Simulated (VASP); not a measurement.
## HCl: single point with PBEsol

HCl:

```
Cl H
1.0
     8.19718    0.00000    0.00000
     0.00000    8.19718    0.00000
     0.00000    0.00000    8.19718
Cl H
12 12
Cartesian
  8.0613 1.5406 1.6217
  4.9702 1.5058 4.3929
  4.9874 5.1401 5.0246
  7.1091 5.8465 2.4740
  6.6777 7.6532 7.5574
  1.1527 2.9566 6.1632
  2.0112 6.0271 -0.6846
  3.2113 1.0946 -0.2116
  5.9380 3.5263 8.2166
  0.8075 0.0321 4.7320
  4.0265 6.7541 2.3942
  3.1794 3.8052 1.6608
  8.4486 2.7439 1.3414
  4.6240 0.3884 3.6455
  5.8649 4.7215 5.8649
  6.9078 4.8902 1.6199
  5.4519 8.1730 7.6639
  1.3471 1.7510 5.4512
  2.1192 7.1829 -0.1953
  2.5618 2.0898 -0.7931
  4.8147 3.7327 8.8082
  0.4931 0.1731 3.4484
  5.0989 6.1275 2.2621
  3.4432 5.1150 2.2023
```

| Item | Value |
| --- | --- |
| Program | VASP 6.6.1 |
| Task | single point |
| Functional | PBEsol |
| Potentials or basis | VASP PAW PBE potentials, release 64 (Cl, H) |
| Cutoff | 400 eV |
| k mesh | 1 × 1 × 1 |
| Occupations | fermi-dirac, width 0.02 eV |
| Spin | no spin polarisation |

```
Pressure      : 0.6 GPa
Largest force : 2.853 eV/Å
```

Forces on the atoms (eV/Å):
```
Cl   0.040 -0.076 -0.015
Cl  -0.522 -1.585 -1.125
Cl  -0.247  0.032  0.012
Cl   0.346  0.053  0.223
Cl  -1.024  0.268  0.016
Cl   0.396 -0.960 -0.577
Cl  -0.219 -1.115 -0.508
Cl   0.236 -0.256  0.282
Cl   1.473  0.002 -0.732
Cl  -0.052 -0.426 -0.619
Cl  -2.260  1.727  0.231
Cl  -0.063  0.902  0.802
H    0.156 -0.097  0.159
H    0.524  1.583  1.110
H    0.143 -0.107  0.264
H   -0.085 -0.324 -0.473
H    0.926 -0.286 -0.190
H   -0.479  1.253  0.599
H    0.104  1.210  0.369
H   -0.203  0.041 -0.250
H   -1.189  0.139  0.601
H    0.211  0.328  0.593
H    2.363 -0.771 -0.068
H   -0.574 -1.533 -0.702
```

Stress tensor (GPa, compression positive):
```
 1.42 -0.48 -0.28
-0.48  0.22 -0.54
-0.28 -0.54  0.08
```

Levels at points of the mesh, in eV from the Fermi level:
```
           k point  band 44  band 45  band 46  band 47  band 48  band 49  band 50  band 51  band 52  band 53
(0.00, 0.00, 0.00)    -0.73    -0.64    -0.57    -0.50    -0.48     4.48     5.34     5.59     5.96     6.07
```

It took 89 s on 1 thread of Intel Xeon 8481C, on a shared host, peak memory 0.37 GiB.

Caveat: the k points lie up to 0.77 Å⁻¹ apart; the PAW data sets were made with another functional, which shifts forces and pressure a little.
